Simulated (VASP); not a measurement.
# Si16O31 (a cell with a defect) in VASP: a series of runs

The runs below take Si16O31 (a cell with a defect) through single point, with PBE.

All numbers are computed with VASP 6.6.1; they aren't measurements. Logs are shortened: lines on timing, memory, paths and dates and some standing lists are left out, and cuts for length are marked.

**1. The cell of the first run**

The cell holds a defect, 47 atoms: a = 10.098 Å, b = 10.098 Å, c = 10.098 Å, α = 119.58°, β = 119.58°, γ = 90.74°.

**2. Single point, PBE**

File INCAR:

```
SYSTEM = Si16O31
PREC     = Accurate       ! precision mode
ENCUT    = 520            ! plane-wave cutoff, eV
EDIFF    = 1E-6           ! SCF threshold, eV
ISMEAR   = -1             ! smearing method
SIGMA    = 0.01           ! smearing width, eV
LREAL    = Auto         
LASPH    = .True.         ! aspherical terms in the spheres
NELM     = 120            ! most SCF steps
ALGO     = Normal         ! electronic algorithm
ISIF     = 2              ! what is computed and relaxed
LWAVE    = .False.        ! write WAVECAR
LCHARG   = .False.        ! write CHGCAR
GGA      = PE             ! functional
NBANDS   = 154            ! bands
GGA_COMPAT= .False.
```

File KPOINTS:

```
Automatic mesh
0
Gamma
  1 1 1
  0 0 0
```

File POSCAR:

```
Si16O31
1.0
   -5.0813926900      5.0813926900      7.0944098900
    5.0813926900     -5.0813926900      7.0944098900
    5.0813926900      5.0813926900     -7.0944098900
Si O
16 31
Direct
    0.0819202571      0.0881674617      0.7064581935
    0.1440210205      0.6501921938      0.2556319850
    0.6112485669      0.0928910692      0.2084046766
    0.6176450672      0.6322346698      0.7238292186
    0.4593570553      0.1970814193     -0.0622781035
    0.5246079182      0.7486879233      0.5388002201
    0.9816623116      0.2848131964      0.5231675964
    1.0057042000      0.8088791245      0.0284043192
    0.0434352337      0.2805070511      0.0369526646
   -0.0228902064      0.7106431431      0.4668485875
    0.5211621003      0.2455497661      0.4965053193
    0.5081807283      0.7202213175     -0.0035682147
    0.1538694230      0.1858366434      0.3172958868
    0.1294987334      0.6573409341      0.7809558800
    0.6631707798      0.1385691277      0.7712981931
    0.6054824418      0.5694364184      0.2324282086
    0.0774301950      0.1569484540      0.8867965487
    0.0243282655      0.6588339407      0.3206257810
    0.5181980222      0.1493636072      0.3095553908
    0.5212004808      0.6503206925      0.8204812646
    0.0234985462      0.4729205136      0.6811922855
    0.0325607903      0.9994616578      0.1584215291
    0.4959359928      0.3795182042      0.1024871589
    0.6225033045      0.9439213880      0.6715840928
    0.2677215203      0.1127388122      0.7696494325
    0.3306425547      0.7249490218      0.4373456522
    0.7959097581      0.2162543015      0.3452368488
    0.8114855883      0.7154466616      0.8917274803
    0.3380679517      0.1914073715      0.4379982292
    0.3192697042      0.6904137222      0.9197609366
    0.8515652893      0.2260617721      0.9486302858
    0.7958569961      0.5898049226      0.3539264941
    0.1446748955      0.2796641675      0.2216725943
    0.1048988462      0.6889129504      0.6281994317
    0.6342506716      0.1925091773      0.6330414113
    0.5763812822      0.6302047154      0.1005106338
    0.1060868403      0.4632578189      0.0975860419
   -0.0233910633      0.8960102278      0.5560613344
    0.5865793345      0.4388277149      0.5905711649
    0.6146051131      0.9121219735      0.1503314242
    0.1031172166      0.2782053379      0.4604838954
    0.0716543789      0.7836261199      0.9021638908
    0.5539967106      0.2037356486      0.8490359362
    0.5553161298      0.6682581980      0.3748124021
    0.5139953561      0.0885300099      0.0199891066
    1.0018195217      0.1799900047      0.6083205311
    1.1071433092      0.7491993141      0.1610212101
```

Potentials or basis: VASP PAW PBE potentials, release 64 (Si, O).

Run with:

```bash
$ cat potpaw_PBE.64/Si/POTCAR potpaw_PBE.64/O/POTCAR > POTCAR
$ mpirun -np 1 vasp_gam > vasp.out
```

OUTCAR:

```text
SYSTEM = Si16O31
   PREC = Accurate
   ENCUT = 520
   EDIFF = 1E-6
   ISMEAR = -1
   LREAL = Auto
   LASPH = .True.
   NELM = 120
   ISIF = 2
   GGA = PE

 ion  position               nearest neighbor table
   1  0.082  0.088  0.706-  46 1.62  17 1.62  25 1.62  38 1.63   5 3.12  10 3.13
   2  0.144  0.650  0.256-  18 1.62  47 1.63  37 1.63  26 1.63   9 3.07
   3  0.611  0.093  0.208-  27 1.62  19 1.62  40 1.63  45 1.63  12 3.09   5 3.11   7 3.14  11 3.14

   4  0.618  0.632  0.724-  28 1.64  39 1.64  20 1.64   6 2.49
   5  0.459  0.197  0.938-  43 1.62  25 1.62  23 1.63  45 1.63  16 3.11   3 3.11   1 3.12  15 3.14

   6  0.525  0.749  0.539-  44 1.64  24 1.64  26 1.65   4 2.49
   7  0.982  0.285  0.523-  46 1.62  41 1.62  27 1.62  21 1.63  14 3.08   3 3.14  13 3.15
   8  0.006  0.809  0.028-  28 1.62  22 1.63  42 1.63  47 1.63  14 3.08  13 3.13
   9  0.043  0.281  0.037-  17 1.62  31 1.62  37 1.63  33 1.63   2 3.07  13 3.12  15 3.14
  10  0.977  0.711  0.467-  18 1.62  32 1.63  34 1.63  38 1.63  16 3.08  14 3.10   1 3.13
  11  0.521  0.246  0.497-  19 1.63  29 1.63  39 1.63  35 1.64  13 3.10   3 3.14
  12  0.508  0.720  0.996-  30 1.62  36 1.63  40 1.63  20 1.63   3 3.09
  13  0.154  0.186  0.317-  41 1.62  22 1.62  29 1.62  33 1.63  11 3.10   9 3.12   8 3.13   7 3.15

  14  0.129  0.657  0.781-  30 1.62  42 1.63  34 1.63  21 1.63   8 3.08   7 3.08  10 3.10
  15  0.663  0.139  0.771-  43 1.62  31 1.62  24 1.63  35 1.64   5 3.14   9 3.14
  16  0.605  0.569  0.232-  44 1.62  23 1.63  32 1.63  36 1.63  10 3.08   5 3.11
  17  0.077  0.157  0.887-   9 1.62   1 1.62
  18  0.024  0.659  0.321-  10 1.62   2 1.62
  19  0.518  0.149  0.310-   3 1.62  11 1.63
  20  0.521  0.650  0.820-  12 1.63   4 1.64
  21  0.023  0.473  0.681-   7 1.63  14 1.63
  22  0.033  0.999  0.158-  13 1.62   8 1.63
[... 23 lines left out ...]
  46  0.002  0.180  0.608-   1 1.62   7 1.62
  47  0.107  0.749  0.161-   2 1.63   8 1.63

  LATTYP: Found a body centered tetragonal cell.
 ALAT       =    10.1627853800
 C/A-ratio  =     1.3961546219

  Lattice vectors:

 A1 = (  -5.0813926900,   5.0813926900,   7.0944098900)
 A2 = (   5.0813926900,  -5.0813926900,   7.0944098900)
 A3 = (   5.0813926900,   5.0813926900,  -7.0944098900)

Analysis of symmetry for initial positions (statically):
=====================================================================
 Subroutine PRICEL returns:
 Original cell was already a primitive cell.

 Routine SETGRP: Setting up the symmetry group for a
 body centered tetragonal supercell.

 Subroutine GETGRP returns: Found  1 space group operations
 (whereof  1 operations were pure point group operations)
 out of a pool of 16 trial point group operations.

The static configuration has the point symmetry C_1 .

Analysis of symmetry for dynamics (positions and initial velocities):
[... 188 lines left out ...]
   NELECT =     250.0000    total number of electrons
   NUPDOWN=      -1.0000    fix difference up-down
   EMIN   =  10.00;   EMAX   =-10.00  energy-range for DOS
   EFERMI =   0.00;   METHOD = LEGACY
   ISMEAR =    -1;   SIGMA  =   0.01  broadening in eV -4-tet -1-fermi 0-gaus
   EFERMI_NEDOS =   21; number of points for ismear=-14 and -15
   IALGO  =     38    algorithm
   IMIX   =      4    mixing-type and parameters
     AMIX     =   0.40;   BMIX     =  1.00
     AMIX_MAG =   1.60;   BMIX_MAG =  1.00
  volume/ion in A,a.u.               =      15.59       105.21
  Fermi-wavevector in a.u.,A,eV,Ry     =   1.143951  2.161755 17.804921  1.308625
  Thomas-Fermi vector in A             =   2.280645
   LORBIT       =      0    0 simple, 1 ext, 2 COOP (PROOUT), +10 PAW based schemes
   GGA     = PE    functional components
   LHFCALC =     F    Hartree Fock is set to
   AEXX    =    0.0000 exact exchange contribution
   IVDW    =     0    specifies the selected vdW correction
   LEPSILON=     F    determine dielectric tensor
   LRPA    =     F    only Hartree local field effects (RPA)
 non-spin polarized calculation
  energy-cutoff  :      520.00
  volume of cell :      732.73
 maximum number of plane-waves:      9870
 NGX is ok and might be reduce to    80
   NGX = 37   NGY = 37   NGZ = 37

 number of electron     249.9999996 magnetization

 Free energy of the ion-electron system (eV)
  ---------------------------------------------------
  ext. energy  EPLUGINS =         0.00000000
  ---------------------------------------------------
  free energy    TOTEN  =      -369.64906484 eV

  energy without entropy =     -369.64906484  energy(sigma->0) =     -369.64906484

 E-fermi :   0.0161     XC(G=0):  -8.0398

 val. band max:       -0.2836635102   @ k =   0.0000   0.0000   0.0000
 cond. band min:       5.3326190059   @ k =   0.0000   0.0000   0.0000
 fundamental gap:      5.6162825161
 Fermi energy:         0.0161303955

 k-point     1 :       0.0000    0.0000    0.0000
  band No.  band energies     occupation
      1     -19.5966      2.00000
      2     -19.2073      2.00000
      3     -19.1933      2.00000
      4     -19.1888      2.00000
      5     -19.0678      2.00000
      6     -18.7522      2.00000
[... 129 lines left out ...]
    136       8.2509      0.00000
    137       8.2551      0.00000
 [bands above 137 left out]

------------------------ aborting loop because EDIFF is reached ----------------------------------------

  FORCE on cell =-STRESS in cart. coord.  units (eV):
  Direction    XX          YY          ZZ          XY          YZ          ZX
  --------------------------------------------------------------------------------------
  -------------------------------------------------------------------------------------
  Total       -1.4524577     -8.5092366     -2.3452638     -0.4515818      5.8322387     -0.9461114
  in kB       -3.1759400    -18.6062733     -5.1281473     -0.9874275     12.7527571     -2.0687647
  external PRESSURE =      -8.9701202 kB  Pullay stress =       0.0000000 kB

 VOLUME and BASIS-vectors are now :
 -----------------------------------------------------------------------------
  energy-cutoff  :      520.00
  volume of cell :      732.73
      direct lattice vectors                 reciprocal lattice vectors
    -5.081392690  5.081392690  7.094409890     0.000000000  0.098398221  0.070478025
     5.081392690 -5.081392690  7.094409890     0.098398221  0.000000000  0.070478025
     5.081392690  5.081392690 -7.094409890     0.098398221  0.098398221  0.000000000

 POSITION                                       TOTAL-FORCE (eV/Angst)
 -----------------------------------------------------------------------------------
      3.62154      3.55805     -3.80523        -0.006112     -0.018876     -0.014070
      3.87102     -1.27309      3.82092         0.011312     -0.008419      0.016872
     -1.57499      3.69296      3.51695        -0.006602     -0.006586      0.004490
      3.75220      3.60393      3.73202        -0.005155     -0.028381      0.028980
      3.43221      6.09766     -1.99554        -0.015594     -0.019922     -0.003703
      3.87649      1.59922      5.21081         0.006297      0.030208     -0.022387
[... 39 lines left out ...]
      3.99647      2.18576     -3.02584        -0.001579      0.006706      0.016151
      4.08075     -2.44433      4.93290         0.000227     -0.002840     -0.005112
 -----------------------------------------------------------------------------------
    total drift:                               -0.009665      0.000562      0.007713

  FREE ENERGIE OF THE ION-ELECTRON SYSTEM (eV)
  ---------------------------------------------------
  free  energy   TOTEN  =      -369.6490648358 eV

  energy  without entropy=     -369.6490648358  energy(sigma->0) =     -369.64906484
```

Run time: 7.7 min. Hardware: 1 thread of Intel Xeon 8259CL, shared host; peak memory 0.89 GiB.

Results:

- Free energy: -369.6491 eV
- Pressure: -0.9 GPa
- Largest force: 0.041 eV/Å
- Band gap on the k mesh: 5.62 eV

Forces on the atoms (eV/Å):
```
Si  -0.006 -0.019 -0.014
Si   0.011 -0.008  0.017
Si  -0.007 -0.007  0.004
Si  -0.005 -0.028  0.029
Si  -0.016 -0.020 -0.004
Si   0.006  0.030 -0.022
Si   0.013 -0.008 -0.010
Si   0.023 -0.009 -0.007
Si  -0.003  0.010 -0.001
Si  -0.020 -0.002  0.000
Si  -0.013  0.007  0.006
Si  -0.013  0.013 -0.015
Si   0.023  0.002 -0.008
Si   0.013  0.012  0.011
Si  -0.002  0.012  0.004
Si   0.011 -0.006 -0.016
O   -0.006 -0.012  0.014
O    0.010  0.010  0.012
O   -0.004  0.012  0.006
O    0.014  0.004 -0.001
O   -0.001  0.001  0.010
O   -0.002  0.015  0.010
O   -0.012  0.000  0.005
O    0.016  0.001  0.005
O    0.017  0.005 -0.007
O   -0.011 -0.011 -0.003
O    0.000  0.004 -0.012
O   -0.006 -0.005  0.013
O   -0.003 -0.005  0.010
O   -0.002 -0.005  0.007
O   -0.007  0.004  0.010
O    0.000 -0.001 -0.001
O   -0.002 -0.003 -0.006
O    0.007 -0.006 -0.012
O    0.005 -0.008 -0.009
O    0.003  0.002 -0.008
O   -0.005  0.004 -0.008
O   -0.006  0.010  0.000
O   -0.003 -0.003 -0.004
O    0.003 -0.011 -0.001
O   -0.008 -0.001 -0.009
O   -0.002  0.004 -0.009
O   -0.006  0.007  0.001
O   -0.010  0.004 -0.002
O    0.010 -0.001  0.006
O   -0.002  0.007  0.016
O    0.000 -0.003 -0.005
```

Stress tensor (GPa, compression positive):
```
-0.32 -0.10 -0.21
-0.10 -1.86  1.28
-0.21  1.28 -0.51
```

Levels at points of the mesh, in eV from the valence-band top:
| k point | band 123 | band 124 | band 125 | band 126 | band 127 | band 128 |
| --- | --- | --- | --- | --- | --- | --- |
| (0.00, 0.00, 0.00) | -0.17 | -0.10 | 0.00 | 5.62 | 6.56 | 6.64 |

Caveat: the k points lie up to 0.76 Å⁻¹ apart.

(Part 1 of 2 ends here.)
